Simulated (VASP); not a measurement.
A run of VASP 6.6.1:

The input INCAR:

```
ALGO = Normal ; EDIFF = 1E-7
EDIFFG = -0.02 ; ENCUT = 520
GGA = PE ; IBRION = 2
ISIF = 2 ; ISMEAR = -1
LASPH = True ; LCHARG = False
LREAL = False ; LWAVE = False
NELM = 80 ; NSW = 80
PREC = Accurate ; SIGMA = 0.02
```

KPOINTS

```
k-points
0
Gamma
  7 7 10
```

Contents of POSCAR:

```
TiO2
1.0
    4.5940000000      0.0000000000      0.0000000000
    0.0000000000      4.5940000000      0.0000000000
    0.0000000000      0.0000000000      2.8702300000
Ti O
2 4
Direct
    0.0000000000      0.0000000000      0.0000000000
    0.5000000000      0.5000000000      0.5000000000
    0.3042802931      0.3042802931      0.0000000000
    0.1957197069      0.8042802931      0.5000000000
    0.6957197069      0.6957197069      0.0000000000
    0.8042802931      0.1957197069      0.5000000000
```

Potentials or basis: VASP PAW PBE potentials, release 64 (Ti_sv, O).

Run with:

```bash
$ cat potpaw_PBE.64/Ti_sv/POTCAR potpaw_PBE.64/O/POTCAR > POTCAR
$ mpirun -np 1 vasp_std > vasp.out
```

Hardware: 1 thread of Oxide Virtual Turin-like Processor (shared host).

Problem. Estimate the wall time of this run.

Solution. Run time: 3.2 min on 1 thread of Oxide Virtual Turin-like Processor (shared host), peak memory 0.2 GiB. Counts: scf iterations 30, k points 60, ion steps 3.
